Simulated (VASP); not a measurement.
# B2C (I4_1/amd) in VASP: a series of runs, part 2 of 3

VASP 6.6.1. Earlier steps stand in the parts before.

### Step 3. Single point, PBE

Contents of INCAR:

```
PREC     = Accurate       # precision mode
ENCUT    = 520            # plane-wave cutoff, eV
EDIFF    = 1E-7           # SCF threshold, eV
ISMEAR   = 0              # smearing method
SIGMA    = 0.2            # smearing width, eV
LREAL    = False          # projectors in reciprocal space
LASPH    = True           # aspherical terms in the spheres
NELM     = 100            # most SCF steps
ALGO     = Normal         # electronic algorithm
ISIF     = 2              # what is computed and relaxed
LWAVE    = False          # write WAVECAR
LCHARG   = False          # write CHGCAR
GGA      = PE             # functional
NBANDS   = 32             # bands
```

Contents of KPOINTS:

```
regular mesh
0
Gamma
  8 4 8
```

Contents of POSCAR:

```
B2C
1.0
    2.7383446789      0.0000000000      0.0000000000
    0.0000000000     -5.4766893578      0.0000000000
   -1.3691723394      1.3691723394     -5.8889693893
B C
8 4
Direct
    0.0648594203      0.7824297101      0.1297188405
    0.0648594203      0.2824297101      0.1297188405
    0.4351405797      0.9675702899      0.8702811595
    0.4351405797      0.4675702899      0.8702811595
    0.6851405797      0.8425702899      0.3702811595
    0.6851405797      0.3425702899      0.3702811595
    0.3148594203      0.6574297101      0.6297188405
    0.3148594203      0.1574297101      0.6297188405
    0.0000000000      0.5000000000      0.0000000000
    0.0000000000      0.0000000000      0.0000000000
    0.7500000000      0.6250000000      0.5000000000
    0.7500000000      0.1250000000      0.5000000000
```

Potentials or basis: VASP PAW PBE potentials, release 64 (B, C).

Launch:

```console
cat potpaw_PBE.64/B/POTCAR potpaw_PBE.64/C/POTCAR > POTCAR
mpirun -np 1 vasp_std > vasp.out
```

OUTCAR:

```text
PREC = Accurate
   ENCUT = 520
   EDIFF = 1E-7
   ISMEAR = 0
   LREAL = False
   LASPH = True
   NELM = 100
   ISIF = 2
   GGA = PE

 ion  position               nearest neighbor table
   1  0.065  0.782  0.130-   9 1.57  10 1.57   5 1.97   5 1.97
   2  0.065  0.282  0.130-  10 1.57   9 1.57   6 1.97   6 1.97
   3  0.435  0.968  0.870-  10 1.57  10 1.57   8 1.97   7 1.97
   4  0.435  0.468  0.870-   9 1.57   9 1.57   7 1.97   8 1.97
   5  0.685  0.843  0.370-  12 1.57  11 1.57   1 1.97   1 1.97
[... 1103 lines left out ...]

 VOLUME and BASIS-vectors are now :
 -----------------------------------------------------------------------------
  energy-cutoff  :      520.00
  volume of cell :       88.32
      direct lattice vectors                 reciprocal lattice vectors
     2.738344679  0.000000000  0.000000000     0.365184123  0.000000000 -0.084904500
     0.000000000 -5.476689358  0.000000000     0.000000000 -0.182592061 -0.042452250
    -1.369172339  1.369172339 -5.888969389     0.000000000  0.000000000 -0.169808999

 POSITION                                       TOTAL-FORCE (eV/Angst)
 -----------------------------------------------------------------------------------
      0.00000     -4.10752     -0.76391        -0.000000      0.000000      0.000529
      0.00000     -1.36917     -0.76391        -0.000000      0.000000      0.000529
     -0.00000     -4.10752     -5.12506         0.000000     -0.000001     -0.000544
     -0.00000     -1.36917     -5.12506         0.000000     -0.000001     -0.000544
      1.36917     -4.10752     -2.18057         0.000000     -0.000000     -0.000529
      1.36917     -1.36917     -2.18057         0.000000     -0.000000     -0.000529
      0.00000     -2.73834     -3.70839        -0.000000      0.000001      0.000544
      0.00000      0.00000     -3.70839        -0.000000      0.000001      0.000544
      0.00000     -2.73834      0.00000         0.000000     -0.000002     -0.000008
      0.00000      0.00000      0.00000         0.000000     -0.000002     -0.000008
      1.36917     -2.73834     -2.94448        -0.000000      0.000002      0.000008
      1.36917     -0.00000     -2.94448        -0.000000      0.000002      0.000008
 -----------------------------------------------------------------------------------
    total drift:                               -0.000000      0.000007      0.000001

  FREE ENERGIE OF THE ION-ELECTRON SYSTEM (eV)
  ---------------------------------------------------
  free  energy   TOTEN  =       -86.6305058119 eV

  energy  without entropy=      -86.6021874653  energy(sigma->0) =      -86.61634664
```

stdout:

```text
POSCAR found type information on POSCAR B C
 POSCAR found :  2 types and      12 ions
 scaLAPACK will be used
 LDA part: xc-table for (Slater+PW92), standard interpolation
 -----------------------------------------------------------------------------
|                                                                             |
|           W    W    AA    RRRRR   N    N  II  N    N   GGGG   !!!           |
|           W    W   A  A   R    R  NN   N  II  NN   N  G    G  !!!           |
|           W    W  A    A  R    R  N N  N  II  N N  N  G       !!!           |
|           W WW W  AAAAAA  RRRRR   N  N N  II  N  N N  G  GGG   !            |
|           WW  WW  A    A  R   R   N   NN  II  N   NN  G    G                |
|           W    W  A    A  R    R  N    N  II  N    N   GGGG   !!!           |
|                                                                             |
|     Your reciprocal lattice and k-lattice belong to different lattice       |
|     classes:                                                                |
|                                                                             |
|        The reciprocal lattice is base-centered monoclinic,                  |
|        whereas your k-lattice is body-centered tetragonal.                  |
|                                                                             |
|     Results are often still useful ...                                      |
|                                                                             |
 -----------------------------------------------------------------------------

 POSCAR, INCAR and KPOINTS ok, starting setup
 FFT: planning ... GRIDC
 FFT: planning ... GRID_SOFT
 FFT: planning ... GRID
 WAVECAR not read
 entering main loop
```

Run time: 5 min. Hardware: 1 thread of AMD EPYC 7R43 (Zen 3), shared host; peak memory 0.25 GiB.

Results:

| Quantity | Value |
| --- | --- |
| Free energy | -86.6305 eV |
| Pressure | 0.1 GPa |
| Band gap on the k mesh | zero (bands 20 and 21 overlap by 3.40 eV) |

Levels at points of the mesh, in eV from the Fermi level:
```
           k point  band 17  band 18  band 19  band 20  band 21  band 22  band 23  band 24
(0.00, 0.00, 0.00)    -1.95    -1.86    -0.51     1.03     3.41     3.46     4.57     4.57
(0.50, 0.00, 0.00)    -2.92    -1.95    -1.86    -1.73    -1.73    -0.51     1.03     3.46
(0.00, 0.50, 0.00)    -1.75    -1.75     0.44     0.44     1.79     1.79     4.06     4.06
(0.50, 0.50, 0.00)    -2.90    -2.90    -1.51    -1.51    -0.93    -0.93     0.49     0.49
(0.00, 0.00, 0.50)    -1.86    -0.51     1.03     1.38     1.38     3.46     3.76     3.76
(0.00, 0.50, 0.50)    -1.85    -1.85     0.99     0.99     2.58     2.58     3.89     3.89
```

### Step 4. Single point, PBE, collinear spin

This run uses another cell than the first one, of 7.37 Å³/atom.

Contents of INCAR:

```
SYSTEM = B2C
ALGO = Normal
EDIFF = 1E-7
ENCUT = 520
GGA = PE
ISIF = 2
ISMEAR = 0
ISPIN = 2
LASPH = .TRUE.
LCHARG = .TRUE.
LELF = .TRUE.
LORBIT = 11
LREAL = .FALSE.
LVHAR = .TRUE.
LWAVE = .FALSE.
MAGMOM = 0 0 0 0 1 1
NBANDS = 23
NELM = 150
PREC = Accurate
SIGMA = 0.1
```

Contents of KPOINTS:

```
k-points
0
G
  8 8 8
  0 0 0
```

Contents of POSCAR:

```
B2C
1.0
   -1.3707773865      1.3707773865      5.8796997012
    1.3707773865     -1.3707773865      5.8796997012
    1.3707773865      1.3707773865     -5.8796997012
B C
4 2
Direct
    0.4351829763      0.9351829763      0.5000000000
    0.0648170237      0.5648170237      0.5000000000
    0.3148170237      0.3148170237      0.0000000000
    0.6851829763      0.6851829763      0.0000000000
    0.0000000000      0.0000000000      0.0000000000
    0.7500000000      0.2500000000      0.5000000000
```

Launch:

```console
cat potpaw_PBE.64/B/POTCAR potpaw_PBE.64/C/POTCAR > POTCAR
mpirun -np 1 vasp_std > vasp.out
```

It took 12 min on 1 thread of AMD EPYC 7R43 (Zen 3), shared host; peak memory 0.38 GiB.

Results (log left out):

| Item | Value |
| --- | --- |
| Free energy | -43.3115 eV |
| Pressure | -0.2 GPa |
| Largest force | 0.010 eV/Å |
| Band gap on the k mesh | zero (filled and empty bands overlap) |
| Net moment | 0.00 μB per cell |
| Valence electrons inside the program's atomic spheres | B 1.91; C 2.63 |

Forces on the atoms (eV/Å):
```
B    0.000  0.000 -0.010
B    0.000  0.000  0.010
B    0.000  0.000  0.010
B    0.000  0.000 -0.010
C    0.000  0.000  0.000
C    0.000  0.000  0.000
```

Stress tensor (GPa, compression positive):
```
-0.57  0.00  0.00
 0.00 -0.57  0.00
 0.00  0.00  0.57
```

Levels at points of the mesh, in eV from the Fermi level:
Spin up:
| k point | band 6 | band 7 | band 8 | band 9 | band 10 | band 11 | band 12 | band 13 | band 14 | band 15 |
| --- | --- | --- | --- | --- | --- | --- | --- | --- | --- | --- |
| (0.00, 0.00, 0.00) | -3.39 | -3.05 | -3.05 | -2.55 | 3.42 | 4.54 | 4.54 | 5.43 | 6.37 | 6.93 |
| (0.50, 0.00, 0.00) | -5.59 | -2.91 | -1.99 | -1.90 | -0.51 | 1.03 | 3.41 | 8.29 | 8.30 | 8.50 |
| (0.50, 0.50, 0.00) | -7.13 | -4.16 | -4.16 | -3.86 | -3.86 | -1.74 | -1.74 | 5.21 | 5.21 | 9.66 |
| (0.50, 0.50, 0.50) | -3.77 | -2.51 | -2.51 | 1.39 | 1.39 | 3.73 | 3.73 | 5.93 | 5.93 | 6.77 |
Spin down:
| k point | band 6 | band 7 | band 8 | band 9 | band 10 | band 11 | band 12 | band 13 | band 14 | band 15 |
| --- | --- | --- | --- | --- | --- | --- | --- | --- | --- | --- |
| (0.00, 0.00, 0.00) | -3.39 | -3.05 | -3.05 | -2.55 | 3.42 | 4.54 | 4.54 | 5.43 | 6.37 | 6.93 |
| (0.50, 0.00, 0.00) | -5.59 | -2.91 | -1.99 | -1.90 | -0.51 | 1.03 | 3.41 | 8.29 | 8.30 | 8.50 |
| (0.50, 0.50, 0.00) | -7.13 | -4.16 | -4.16 | -3.86 | -3.86 | -1.74 | -1.74 | 5.21 | 5.21 | 9.66 |
| (0.50, 0.50, 0.50) | -3.77 | -2.51 | -2.51 | 1.39 | 1.39 | 3.73 | 3.73 | 5.93 | 5.93 | 6.77 |

[end of part 2 of 3]
